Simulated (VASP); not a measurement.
IrPt3:

```xyz
4
Lattice="0.0000 3.1350 3.1350 3.1350 0.0000 3.1350 3.1350 3.1350 0.0000" Properties=species:S:1:pos:R:3 pbc="T T T"
Ir    0.0000    0.0000    0.0000
Pt    3.1350    3.1350    3.1350
Pt    1.5675    1.5675    1.5675
Pt    4.7025    4.7025    4.7025
```

```yaml
Program: VASP 6.6.1
Task: relaxation of cell and atoms
Functional: LDA
Potentials_or_basis: VASP PAW LDA potentials, release 64 (Ir, Pt)
Cutoff: 500 eV
k_mesh: 7 × 7 × 7
Occupations: gaussian, width 0.1 eV
Spin: no spin polarisation
```

At the start: pressure -10.9 GPa; volume 15.41 Å³/atom.

Q: How do energy, volume and symmetry change on relaxing?

A: Over 4 steps the energy falls by 20.6 meV/atom and the volume is 14.83 Å³/atom (-3.7 %); space group Fm-3m (No. 225, to 0.1 Å) before and after.

The path:
| step | energy change (eV) | largest force (eV/Å) | pressure (GPa) | volume (Å³) |
| --- | --- | --- | --- | --- |
| 1 | 0.0000 | 0.0000 | -10.86 | 61.62 |
| 2 | 0.8064 | 0.0000 | 49.20 | 52.77 |
| 3 | -0.0820 | 0.0000 | -0.57 | 59.40 |
| 4 | -0.0822 | 0.0000 | -0.11 | 59.31 |

Final structure:
```
Ir Pt
1.0
     0.00000    3.09532    3.09532
     3.09532    0.00000    3.09532
     3.09532    3.09532    0.00000
Ir Pt
1 3
Direct
  0.00000 0.00000 0.00000
  0.50000 0.50000 0.50000
  0.25000 0.25000 0.25000
  0.75000 0.75000 0.75000
```

The LDA cell relaxation behind this (4 atoms in its input) needed 56 s of wall time on one MPI rank of Intel Xeon Platinum 8488C (Sapphire Rapids). The command was `mpirun -np 1 vasp_std > vasp.out`. The host was shared with other jobs, which can slow a run.
